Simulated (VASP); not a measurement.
# CdH2 (Fm-3m) in VASP: a series of runs, part 2 of 2

VASP 6.6.1.

## 3. Single point, HSE06

Input file POSCAR:

```
CdH2
1.0
    0.0000000000      2.5271675656      2.5271675656
    2.5271675656      0.0000000000      2.5271675656
    2.5271675656      2.5271675656      0.0000000000
Cd H
1 2
Direct
    0.0000000000      0.0000000000      0.0000000000
    0.2500000000      0.2500000000      0.2500000000
    0.7500000000      0.7500000000      0.7500000000
```

Input file INCAR.step1:

```
PREC = Accurate ; ENCUT = 400
EDIFF = 1E-5 ; ISMEAR = -1
SIGMA = 0.02 ; LREAL = False
LASPH = True ; NELM = 120
ALGO = Normal ; ISIF = 2
LWAVE = True ; LCHARG = False
NBANDS = 14 ; GGA = PE
GGA_COMPAT = False
```

Input file INCAR.step2:

```
PREC = Accurate ; ENCUT = 400
EDIFF = 1E-6 ; ISMEAR = -1
SIGMA = 0.02 ; LREAL = False
LASPH = True ; NELM = 120
ALGO = Normal ; ISIF = 2
LWAVE = False ; LCHARG = False
GGA = PE ; LHFCALC = True
HFSCREEN = 0.2079 ; PRECFOCK = Normal
NBANDS = 14 ; ISTART = 1
GGA_COMPAT = False
```

Input file KPOINTS:

```
Automatic mesh
0
Gamma
  4 4 4
```

Potentials or basis: VASP PAW PBE potentials, release 64 (Cd, H).

Command:

```console
> cat potpaw_PBE.64/Cd/POTCAR potpaw_PBE.64/H/POTCAR > POTCAR
> cp INCAR.step1 INCAR
> mpirun -np 1 vasp_std > vasp.out
> cp INCAR.step2 INCAR
> mpirun -np 1 vasp_std > vasp.out
```

OUTCAR:

```text
PREC = Accurate
   ENCUT = 400
   EDIFF = 1E-6
   ISMEAR = -1
   LREAL = False
   LASPH = True
   NELM = 120
   ISIF = 2
   GGA = PE
   LHFCALC = True
   HFSCREEN = 0.2079
   PRECFOCK = Normal
   ISTART = 1

 ion  position               nearest neighbor table
   1  0.000  0.000  0.000-   3 2.19   3 2.19   3 2.19   2 2.19   3 2.19   2 2.19   2 2.19   2 2.19

   2  0.250  0.250  0.250-   1 2.19   1 2.19   1 2.19   1 2.19
   3  0.750  0.750  0.750-   1 2.19   1 2.19   1 2.19   1 2.19

  LATTYP: Found a face centered cubic cell.
 ALAT       =     5.0543351312

  Lattice vectors:

 A1 = (   0.0000000000,   2.5271675656,   2.5271675656)
 A2 = (   2.5271675656,   0.0000000000,   2.5271675656)
 A3 = (   2.5271675656,   2.5271675656,   0.0000000000)

Analysis of symmetry for initial positions (statically):
=====================================================================
 Subroutine PRICEL returns:
 Original cell was already a primitive cell.

 Routine SETGRP: Setting up the symmetry group for a
 face centered cubic supercell.

 Subroutine GETGRP returns: Found 48 space group operations
 (whereof 48 operations were pure point group operations)
 out of a pool of 48 trial point group operations.

The static configuration has the point symmetry O_h .

Analysis of symmetry for dynamics (positions and initial velocities):
=====================================================================
 Subroutine PRICEL returns:
 Original cell was already a primitive cell.

 Routine SETGRP: Setting up the symmetry group for a
 face centered cubic supercell.

 Subroutine GETGRP returns: Found 48 space group operations
 (whereof 48 operations were pure point group operations)
 out of a pool of 48 trial point group operations.

The dynamic configuration has the point symmetry O_h .

[... 117 lines left out ...]
   HFSCREENC=   0.2079 screening length for correlation (either q_TF or 0.3 A-1)
   ENCUTFOCK=  -1.0 apply spherical cutoff to Coloumb kernel
   IVDW    =     0    specifies the selected vdW correction
   LEPSILON=     F    determine dielectric tensor
   LRPA    =     F    only Hartree local field effects (RPA)
 non-spin polarized calculation
  energy-cutoff  :      400.00
  volume of cell :       32.28
 maximum number of plane-waves:       604
  NGX = 18; NGY = 18; NGZ = 18

 number of electron      13.9999994 magnetization

 Free energy of the ion-electron system (eV)
  ---------------------------------------------------
  ext. energy  EPLUGINS =         0.00000000
  ---------------------------------------------------
  free energy    TOTEN  =        -7.01976248 eV

  energy without entropy =       -7.01726362  energy(sigma->0) =       -7.01851305

 E-fermi :   1.4585     XC(G=0):  -8.3157

 val. band max:        1.4450300586   @ k =   0.2500   0.2500   0.0000
 cond. band min:       1.5681220854   @ k =  -0.2500   0.5000   0.2500
 fundamental gap:      0.1230920268
 Fermi energy:         1.4585212283

 k-point     1 :       0.0000    0.0000    0.0000
  band No.  band energies     occupation
      1      -9.3702      2.00000
      2      -8.9771      2.00000
      3      -8.9771      2.00000
      4      -8.9771      2.00000
      5      -8.6844      2.00000
      6      -8.6844      2.00000
      7       1.7558      0.00000
      8      13.0148      0.00000
      9      13.0148      0.00000
     10      13.0148      0.00000
     11      13.2784      0.00000
     12      14.4499      0.00000
     13      14.4499      0.00000
     14      14.4499      0.00000
[... 105 lines left out ...]
      1      -9.2613      2.00000
      2      -9.2613      2.00000
      3      -8.9373      2.00000
      4      -8.6401      2.00000
      5      -8.5373      2.00000
      6      -2.3160      2.00000
      7      -2.3160      2.00000
      8       1.5681      0.00830
      9       4.0479      0.00000
     10      11.6694      0.00000
     11      11.6694      0.00000
     12      15.3682      0.00000
     13      17.4565      0.00000
     14      22.5429      0.00000

------------------------ aborting loop because EDIFF is reached ----------------------------------------

  FORCE on cell =-STRESS in cart. coord.  units (eV):
  Direction    XX          YY          ZZ          XY          YZ          ZX
  --------------------------------------------------------------------------------------
  -------------------------------------------------------------------------------------
  Total       -0.0169393     -0.0169393     -0.0169393     -0.0000000      0.0000000     -0.0000000
  in kB       -0.8407617     -0.8407617     -0.8407617     -0.0000000      0.0000000     -0.0000000
  external PRESSURE =      -0.8407617 kB  Pullay stress =       0.0000000 kB

 VOLUME and BASIS-vectors are now :
 -----------------------------------------------------------------------------
  energy-cutoff  :      400.00
  volume of cell :       32.28
      direct lattice vectors                 reciprocal lattice vectors
     0.000000000  2.527167566  2.527167566    -0.197849959  0.197849959  0.197849959
     2.527167566  0.000000000  2.527167566     0.197849959 -0.197849959  0.197849959
     2.527167566  2.527167566  0.000000000     0.197849959  0.197849959 -0.197849959

 POSITION                                       TOTAL-FORCE (eV/Angst)
 -----------------------------------------------------------------------------------
      0.00000      0.00000      0.00000         0.000000      0.000000     -0.000000
      1.26358      1.26358      1.26358        -0.000000     -0.000000     -0.000000
      3.79075      3.79075      3.79075         0.000000     -0.000000      0.000000
 -----------------------------------------------------------------------------------
    total drift:                                0.000000      0.000000      0.000000

  FREE ENERGIE OF THE ION-ELECTRON SYSTEM (eV)
  ---------------------------------------------------
  free  energy   TOTEN  =        -7.0197624769 eV

  energy  without entropy=       -7.0172636205  energy(sigma->0) =       -7.01851305
```

OUTCAR.step1:

```text
PREC = Accurate
   ENCUT = 400
   EDIFF = 1E-5
   ISMEAR = -1
   LREAL = False
   LASPH = True
[... 341 lines left out ...]
      0.00000      0.00000      0.00000        -0.000000     -0.000000      0.000000
      1.26358      1.26358      1.26358         0.000000      0.000000      0.000000
      3.79075      3.79075      3.79075        -0.000000     -0.000000     -0.000000
 -----------------------------------------------------------------------------------
    total drift:                               -0.000000      0.000000      0.000000

  FREE ENERGIE OF THE ION-ELECTRON SYSTEM (eV)
  ---------------------------------------------------
  free  energy   TOTEN  =        -5.9043339504 eV

  energy  without entropy=       -5.9029277299  energy(sigma->0) =       -5.90363084
```

Run time: 1.8 min. Hardware: 1 thread of Intel Xeon 8481C, shared host; peak memory 0.24 GiB.

Results:

```
Free energy            : -7.0198 eV
Pressure               : -0.1 GPa
Band gap on the k mesh : zero (bands 7 and 8 overlap by 0.52 eV)
```

Caveat: the k points lie up to 0.54 Å⁻¹ apart, too coarse for converged energies and pressures of a metal; the structure was generated, so it needn't be the stable form of CdH2; the PAW data sets were made with another functional, which shifts forces and pressure a little.

## 4. Single point, r2SCAN

POSCAR is that of step 3.

Input file INCAR.step1:

```
SYSTEM = CdH2
ALGO     = Normal         ! electronic algorithm
EDIFF    = 1E-5           ! SCF threshold, eV
ENCUT    = 550            ! plane-wave cutoff, eV
GGA      = PE             ! functional
GGA_COMPAT= .False.      
ISMEAR   = -1             ! smearing method
LASPH    = .True.         ! aspherical terms in the spheres
LCHARG   = .False.        ! write CHGCAR
LREAL    = .False.        ! projectors in reciprocal space
LWAVE    = .True.         ! write WAVECAR
NBANDS   = 14             ! bands
NELM     = 120            ! most SCF steps
PREC     = Accurate       ! precision mode
SIGMA    = 0.02           ! smearing width, eV
```

Input file INCAR.step2:

```
SYSTEM = CdH2
ALGO     = Normal         ! electronic algorithm
EDIFF    = 1E-6           ! SCF threshold, eV
ENCUT    = 550            ! plane-wave cutoff, eV
GGA_COMPAT= .False.      
ISIF     = 2              ! what is computed and relaxed
ISMEAR   = -1             ! smearing method
ISTART   = 1            
LASPH    = .True.         ! aspherical terms in the spheres
LCHARG   = .False.        ! write CHGCAR
LMIXTAU  = .True.       
LREAL    = .False.        ! projectors in reciprocal space
LWAVE    = .False.        ! write WAVECAR
METAGGA  = R2SCAN         ! meta-GGA
NBANDS   = 14             ! bands
NELM     = 120            ! most SCF steps
PREC     = Accurate       ! precision mode
SIGMA    = 0.02           ! smearing width, eV
```

Input file KPOINTS:

```
k-points
0
Gamma
  2 2 2
  0 0 0
```

Command:

```console
> cat potpaw_PBE.64/Cd/POTCAR potpaw_PBE.64/H/POTCAR > POTCAR
> cp INCAR.step1 INCAR
> mpirun -np 1 vasp_std > vasp.out
> cp INCAR.step2 INCAR
> mpirun -np 1 vasp_std > vasp.out
```

Wall time 26 s (1 thread of Intel Xeon (Emerald Rapids), shared host); peak memory 0.16 GiB.

The run converged. Its results:

```
Free energy            : -25.6069 eV
Pressure               : -1.0 GPa
Band gap on the k mesh : zero (bands 7 and 8 overlap by 0.05 eV)
```

Levels at points of the mesh, in eV from the Fermi level:
```tsv
k point	band 3	band 4	band 5	band 6	band 7	band 8	band 9	band 10	band 11	band 12
(0.00, 0.00, 0.00)	-8.48	-8.48	-8.16	-8.16	0.06	11.29	11.69	11.69	11.69	13.06
(0.50, 0.00, 0.00)	-8.42	-8.02	-8.02	-5.29	-4.22	6.02	6.60	8.88	8.88	12.47
(0.50, 0.50, 0.00)	-8.01	-8.01	-8.00	-5.54	-0.15	0.02	4.82	4.82	8.84	15.61
```

Caveat: the k points lie up to 1.08 Å⁻¹ apart, too coarse for converged energies, forces and pressures; the structure was generated, so it needn't be the stable form of CdH2; the PAW data sets were made with another functional, which shifts forces and pressure a little.

## 5. The runs side by side

```csv
level,k mesh,cutoff (eV),grid for exact exchange (PRECFOCK),share of exact exchange,screening parameter,gap on the mesh (eV),pressure (GPa)
PBE-based screened hybrid with 100 % exact exchange,4 × 4 × 4,400,Normal,1,0.1 1/Å,3.96,-2.7
HSE06,4 × 4 × 4,400,Normal,0.25,0.2079 1/Å,none,-0.1
r2SCAN,2 × 2 × 2,550,-,-,-,none,-1.0
```

Alike in all rows: task single point; potentials or basis VASP PAW PBE potentials, release 64 (Cd, H); no spin polarisation; cell as given; smearing fermi-dirac 0.02 eV.

Caveats: all runs use coarse meshes; the structure was generated, so it needn't be the stable form of CdH2; the PAW data sets were made with another functional, which shifts forces and pressure a little.

Total energies depend on the potentials used, so only differences within one code and one set of settings carry meaning.

The gap in the log of VASP goes by the Fermi energy; the results here count the filled bands.